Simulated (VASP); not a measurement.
# Zn4Se3S (P3m1) in VASP: a series of runs

Aim: see how the results for Zn4Se3S move with the level of theory and the settings. Levels: PBEsol, PBE. Tasks: single point.

All numbers are computed with VASP 6.6.1; they aren't measurements. Logs are shortened: lines on timing, memory, paths and dates and some standing lists are left out, and cuts for length are marked.

### 1 The cell of the first run

The structure is trigonal, space group P3m1 (No. 156). Conventional cell: a = 3.999 Å, b = 3.999 Å, c = 13.106 Å, α = 90.00°, β = 90.00°, γ = 120.00°. Zn (site symmetry 3m) has 1 S at 2.36 Å and 3 Se at 2.47 Å within 3.1 Å. Within 3.3 Å of Zn (site symmetry 3m) lie 4 Se at 2.46 to 2.48 Å. Zn (site symmetry 3m) has 3 S at 2.42 Å and 1 Se at 2.49 Å within 3.2 Å. Zn (site symmetry 3m) has 4 Se at 2.46 to 2.48 Å within 3.3 Å. Within 3.3 Å of Se (site symmetry 3m) lie 4 Zn at 2.46 to 2.48 Å. Se (site symmetry 3m) has 4 Zn at 2.46 to 2.49 Å within 3.3 Å. Within 3.3 Å of Se (site symmetry 3m) lie 4 Zn at 2.47 to 2.48 Å. S (site symmetry 3m) has 4 Zn at 2.36 to 2.42 Å within 3.1 Å.

### 2 Single point, PBEsol

INCAR reads:

```
PREC = Accurate ; ENCUT = 500
EDIFF = 1E-6 ; ISMEAR = 0
SIGMA = 0.02 ; LREAL = False
LASPH = True ; NELM = 120
ALGO = Normal ; ISIF = 2
LWAVE = False ; LCHARG = False
GGA = PS ; NBANDS = 46
GGA_COMPAT = False
```

KPOINTS reads:

```
regular mesh
0
Gamma
  12 12 2
```

POSCAR reads:

```
Zn4Se3S
1.0
    3.9992222997      0.0000000000      0.0000000000
   -1.9996111498      3.4634281069      0.0000000000
    0.0000000000      0.0000000000     13.1057884940
Zn Se S
4 3 1
Direct
    0.0000000000      0.0000000000      0.0080553984
    0.0000000000      0.0000000000      0.4978467712
    0.3333333333      0.6666666667      0.2422826375
    0.6666666667      0.3333333333      0.7526157901
    0.0000000000      0.0000000000      0.6868374723
    0.3333333333      0.6666666667      0.4323316289
    0.6666666667      0.3333333333      0.9420630921
    0.0000000000      0.0000000000      0.1879672096
```

Potentials or basis: VASP PAW PBE potentials, release 64 (Zn, Se, S).

On the command line:

```sh
$ cat potpaw_PBE.64/Zn/POTCAR potpaw_PBE.64/Se/POTCAR potpaw_PBE.64/S/POTCAR > POTCAR
$ mpirun -np 1 vasp_std > vasp.out
```

OUTCAR:

```text
PREC = Accurate
   ENCUT = 500
   EDIFF = 1E-6
   ISMEAR = 0
   LREAL = False
   LASPH = True
   NELM = 120
   ISIF = 2
   GGA = PS

 ion  position               nearest neighbor table
   1  0.000  0.000  0.008-   8 2.36   7 2.47   7 2.47   7 2.47
   2  0.000  0.000  0.498-   6 2.46   6 2.46   6 2.46   5 2.48
   3  0.333  0.667  0.242-   8 2.42   8 2.42   8 2.42   6 2.49
   4  0.667  0.333  0.753-   5 2.46   5 2.46   5 2.46   7 2.48
   5  0.000  0.000  0.687-   4 2.46   4 2.46   4 2.46   2 2.48
   6  0.333  0.667  0.432-   2 2.46   2 2.46   2 2.46   3 2.49
   7  0.667  0.333  0.942-   1 2.47   1 2.47   1 2.47   4 2.48
   8  0.000  0.000  0.188-   1 2.36   3 2.42   3 2.42   3 2.42

  LATTYP: Found a hexagonal cell.
 ALAT       =     3.9992222997
 C/A-ratio  =     3.2770842709

  Lattice vectors:

 A1 = (   3.9992222997,   0.0000000000,   0.0000000000)
 A2 = (  -1.9996111498,   3.4634281069,   0.0000000000)
 A3 = (   0.0000000000,   0.0000000000,  13.1057884940)

Analysis of symmetry for initial positions (statically):
=====================================================================
 Subroutine PRICEL returns:
 Original cell was already a primitive cell.

 Routine SETGRP: Setting up the symmetry group for a
 hexagonal supercell.

 Subroutine GETGRP returns: Found  6 space group operations
 (whereof  6 operations were pure point group operations)
 out of a pool of 24 trial point group operations.

The static configuration has the point symmetry C_3v.

Analysis of symmetry for dynamics (positions and initial velocities):
=====================================================================
 Subroutine PRICEL returns:
 Original cell was already a primitive cell.

 Routine SETGRP: Setting up the symmetry group for a
 hexagonal supercell.

 Subroutine GETGRP returns: Found  6 space group operations
 (whereof  6 operations were pure point group operations)
 out of a pool of 24 trial point group operations.

The dynamic configuration has the point symmetry C_3v.

 Subroutine INISYM returns: Found  6 space group operations
 (whereof  6 operations are pure point group operations),
 and found     1 'primitive' translations

[... 100 lines left out ...]
   ISPIN  =      1    spin polarized calculation?
   LNONCOLLINEAR =      F non collinear calculations
   LSORBIT =      F    spin-orbit coupling
   LASPH  =      T    aspherical Exc in radial PAW
   ENCUT  =  500.0 eV  36.75 Ry    6.06 a.u.   7.29  7.29 23.89*2*pi/ulx,y,z
   NELM   =    120;   NELMIN=  2; NELMDL= -5     # of ELM steps
   EDIFF  = 0.1E-05   stopping-criterion for ELM
   LREAL  =      F    real-space projection
   EDIFFG = 0.1E-04   stopping-criterion for IOM
   NSW    =      0    number of steps for IOM
   IBRION =     -1    ionic relax: 0-MD 1-quasi-New 2-CG
   NFREE  =      0    steps in history (QN), initial steepest desc. (CG)
   ISIF   =      2    stress and relaxation
   ISYM   =      2    0-nonsym 1-usesym 2-fastsym
   POTIM  = 0.5000    time-step for ionic-motion
   TEBEG  =    0.0;   TEEND  =   0.0 temperature during run
   PSTRESS=    0.0 pullay stress
   NELECT =      72.0000    total number of electrons
   NUPDOWN=      -1.0000    fix difference up-down
   EMIN   =  10.00;   EMAX   =-10.00  energy-range for DOS
   EFERMI =   0.00;   METHOD = LEGACY
   ISMEAR =     0;   SIGMA  =   0.02  broadening in eV -4-tet -1-fermi 0-gaus
   EFERMI_NEDOS =   21; number of points for ismear=-14 and -15
   IALGO  =     38    algorithm
   IMIX   =      4    mixing-type and parameters
     AMIX     =   0.40;   BMIX     =  1.00
     AMIX_MAG =   1.60;   BMIX_MAG =  1.00
  volume/ion in A,a.u.               =      22.69       153.13
  Fermi-wavevector in a.u.,A,eV,Ry     =   1.202829  2.273018 19.684890  1.446799
  Thomas-Fermi vector in A             =   2.338600
   LORBIT       =      0    0 simple, 1 ext, 2 COOP (PROOUT), +10 PAW based schemes
   GGA     = PS    functional components
   LHFCALC =     F    Hartree Fock is set to
   AEXX    =    0.0000 exact exchange contribution
   IVDW    =     0    specifies the selected vdW correction
   LEPSILON=     F    determine dielectric tensor
   LRPA    =     F    only Hartree local field effects (RPA)
 non-spin polarized calculation
 Gauss-broadening in eV      SIGMA  =   0.02
  energy-cutoff  :      500.00
  volume of cell :      181.53
 maximum number of plane-waves:      4649
 NGX is ok and might be reduce to    30

 number of electron      72.0000049 magnetization

 Free energy of the ion-electron system (eV)
  ---------------------------------------------------
  ext. energy  EPLUGINS =         0.00000000
  ---------------------------------------------------
  free energy    TOTEN  =       -27.74168829 eV

  energy without entropy =      -27.74168829  energy(sigma->0) =      -27.74168829

 E-fermi :   1.5775     XC(G=0):  -9.4564

 val. band max:        1.4516314315   @ k =   0.0000   0.0000   0.0000
 cond. band min:       2.5697241072   @ k =   0.0000   0.0000   0.0000
 fundamental gap:      1.1180926758
 Fermi energy:         1.5774839460

 k-point     1 :       0.0000    0.0000    0.0000
  band No.  band energies     occupation
      1     -11.7122      2.00000
      2     -11.3618      2.00000
      3     -11.3483      2.00000
      4     -10.9306      2.00000
      5      -5.1384      2.00000
      6      -5.1384      2.00000
[... 1165 lines left out ...]
     45       8.2791      0.00000
     46       8.3099      0.00000

 [... further k-points ...]
[... 5 lines left out ...]
  --------------------------------------------------------------------------------------
  -------------------------------------------------------------------------------------
  Total       -3.3091959     -3.3091959     -3.3532614     -0.0000000      0.0000000      0.0000000
  in kB      -29.2070833    -29.2070833    -29.5960065     -0.0000000      0.0000000      0.0000000
  external PRESSURE =     -29.3367243 kB  Pullay stress =       0.0000000 kB

 VOLUME and BASIS-vectors are now :
 -----------------------------------------------------------------------------
  energy-cutoff  :      500.00
  volume of cell :      181.53
      direct lattice vectors                 reciprocal lattice vectors
     3.999222300  0.000000000  0.000000000     0.250048616  0.144365636  0.000000000
    -1.999611150  3.463428107  0.000000000     0.000000000  0.288731271  0.000000000
     0.000000000  0.000000000 13.105788494     0.000000000  0.000000000  0.076302162

 POSITION                                       TOTAL-FORCE (eV/Angst)
 -----------------------------------------------------------------------------------
      0.00000      0.00000      0.10557         0.000000      0.000000      0.007848
      0.00000      0.00000      6.52467         0.000000     -0.000000     -0.009940
     -0.00000      2.30895      3.17531         0.000000     -0.000000      0.007198
      1.99961      1.15448      9.86362         0.000000     -0.000000     -0.010087
      0.00000      0.00000      9.00155        -0.000000      0.000000      0.009592
     -0.00000      2.30895      5.66605        -0.000000      0.000000      0.011514
      1.99961      1.15448     12.34648         0.000000     -0.000000      0.010360
      0.00000      0.00000      2.46346        -0.000000     -0.000000     -0.026487
 -----------------------------------------------------------------------------------
    total drift:                               -0.000001     -0.000000     -0.001848

  FREE ENERGIE OF THE ION-ELECTRON SYSTEM (eV)
  ---------------------------------------------------
  free  energy   TOTEN  =       -27.7416882913 eV

  energy  without entropy=      -27.7416882913  energy(sigma->0) =      -27.74168829
```

OSZICAR:

```text
N       E                     dE             d eps       ncg     rms          rms(c)
DAV:   1     0.551821411875E+03    0.55182E+03   -0.32001E+04  3496   0.175E+03
DAV:   2     0.429982822017E+02   -0.50882E+03   -0.48999E+03  3496   0.406E+02
DAV:   3    -0.260613597735E+02   -0.69060E+02   -0.67940E+02  3912   0.141E+02
DAV:   4    -0.290320182510E+02   -0.29707E+01   -0.29590E+01  4160   0.288E+01
DAV:   5    -0.290660229225E+02   -0.34005E-01   -0.33991E-01  4060   0.309E+00    0.976E+00
DAV:   6    -0.277566441810E+02    0.13094E+01   -0.34283E+00  5016   0.388E+01    0.761E+00
DAV:   7    -0.277567072009E+02   -0.63020E-04   -0.22253E+00  3904   0.646E+00    0.310E+00
DAV:   8    -0.277423645265E+02    0.14343E-01   -0.83026E-02  4506   0.343E+00    0.742E-01
DAV:   9    -0.277415324428E+02    0.83208E-03   -0.29112E-02  4484   0.233E+00    0.294E-01
DAV:  10    -0.277415351956E+02   -0.27529E-05   -0.28388E-03  4480   0.746E-01    0.215E-01
DAV:  11    -0.277415448044E+02   -0.96088E-05   -0.49436E-04  4556   0.305E-01    0.151E-01
DAV:  12    -0.277416731529E+02   -0.12835E-03   -0.36729E-04  4210   0.241E-01    0.347E-02
DAV:  13    -0.277416857936E+02   -0.12641E-04   -0.18004E-04  4144   0.257E-01    0.303E-02
DAV:  14    -0.277416866528E+02   -0.85914E-06   -0.32721E-05  4060   0.413E-02    0.214E-02
DAV:  15    -0.277416899405E+02   -0.32878E-05   -0.17936E-05  4376   0.859E-02    0.117E-02
DAV:  16    -0.277416884779E+02    0.14626E-05   -0.80997E-06  4448   0.469E-02    0.438E-03
DAV:  17    -0.277416882913E+02    0.18660E-06   -0.18153E-06  2384   0.205E-02
   1 F= -.27741688E+02 E0= -.27741688E+02  d E =-.498002E-21
```

stdout:

```text
POSCAR found type information on POSCAR ZnSeS
 POSCAR found :  3 types and       8 ions
 scaLAPACK will be used
 -----------------------------------------------------------------------------
|                                                                             |
|                                                                             |
|     You enforced a specific xc type in the INCAR file but a different       |
|     I HOPE YOU KNOW WHAT YOU ARE DOING!                                     |
|                                                                             |
 -----------------------------------------------------------------------------

 LDA part: xc-table for (Slater+PW92), standard interpolation
 POSCAR, INCAR and KPOINTS ok, starting setup
 FFT: planning ... GRIDC
 FFT: planning ... GRID_SOFT
 FFT: planning ... GRID
 WAVECAR not read
 entering main loop
```

Wall time 8.7 min (1 thread of Oxide Virtual Turin-like, shared host); peak memory 0.39 GiB.

Results:

- Free energy: -27.7417 eV
- Pressure: -2.9 GPa
- Largest force: 0.026 eV/Å
- Band gap on the k mesh: 1.12 eV

Forces in eV/Å, atoms in the order of the input:
```
Zn   0.000  0.000  0.008
Zn   0.000  0.000 -0.010
Zn   0.000  0.000  0.007
Zn   0.000  0.000 -0.010
Se   0.000  0.000  0.010
Se   0.000  0.000  0.012
Se   0.000  0.000  0.010
S    0.000  0.000 -0.026
```

Levels at points of the mesh, in eV from the valence-band top:
```tsv
k point	band 32	band 33	band 34	band 35	band 36	band 37	band 38	band 39	band 40	band 41
(0.00, 0.00, 0.00)	-0.37	-0.37	-0.17	0.00	0.00	1.12	2.31	2.63	2.84	5.70
(0.50, 0.00, 0.00)	-1.72	-1.71	-1.48	-1.13	-0.88	2.55	2.68	3.08	3.71	4.24
(0.00, 0.00, 0.50)	-0.65	-0.24	-0.24	-0.06	-0.06	1.98	2.21	2.50	2.63	5.51
(0.50, 0.00, 0.50)	-1.89	-1.64	-1.55	-1.21	-1.02	2.94	3.06	3.22	3.40	4.04
```

Caveat: the PAW data sets were made with another functional, which shifts forces and pressure a little.

### 3 Single point, PBE

INCAR reads:

```
ALGO     = Normal         # electronic algorithm
EDIFF    = 1E-6           # SCF threshold, eV
ENCUT    = 500            # plane-wave cutoff, eV
GGA      = PE             # functional
GGA_COMPAT= F            
ISIF     = 2              # what is computed and relaxed
ISMEAR   = 0              # smearing method
LASPH    = T              # aspherical terms in the spheres
LCHARG   = F              # write CHGCAR
LREAL    = F              # projectors in reciprocal space
LWAVE    = F              # write WAVECAR
NBANDS   = 46             # bands
NELM     = 120            # most SCF steps
PREC     = Accurate       # precision mode
SIGMA    = 0.02           # smearing width, eV
```

KPOINTS reads:

```
k-points
0
Gamma
  12 12 2
```

POSCAR is that of step 2.

Potentials or basis: VASP PAW PBE potentials, release 64 (Zn, Se, S).

On the command line:

```sh
$ cat potpaw_PBE.64/Zn/POTCAR potpaw_PBE.64/Se/POTCAR potpaw_PBE.64/S/POTCAR > POTCAR
$ mpirun -np 1 vasp_std > vasp.out
```

Wall time 9.5 min (1 thread of Oxide Virtual Turin-like, shared host); peak memory 0.38 GiB.

It converged, with:

```yaml
Free_energy: -24.8601 eV
Pressure: 0.2 GPa
Largest_force: 0.008 eV/Å
Band_gap_on_the_k_mesh: 1.23 eV
```

Forces on the atoms (eV/Å):
```
Zn   0.000  0.000  0.008
Zn   0.000  0.000  0.001
Zn   0.000  0.000 -0.003
Zn   0.000  0.000  0.002
Se   0.000  0.000 -0.001
Se   0.000  0.000 -0.004
Se   0.000  0.000 -0.002
S    0.000  0.000  0.000
```

Levels at points of the mesh, in eV from the valence-band top:
```
           k point  band 33  band 34  band 35  band 36  band 37  band 38  band 39  band 40
(0.00, 0.00, 0.00)    -0.37    -0.18     0.00     0.00     1.23     2.40     2.72     2.93
(0.50, 0.00, 0.00)    -1.69    -1.46    -1.12    -0.88     2.66     2.80     3.19     3.81
(0.00, 0.00, 0.50)    -0.24    -0.24    -0.06    -0.06     2.06     2.30     2.60     2.73
(0.50, 0.00, 0.50)    -1.62    -1.52    -1.20    -1.01     3.05     3.16     3.32     3.51
```
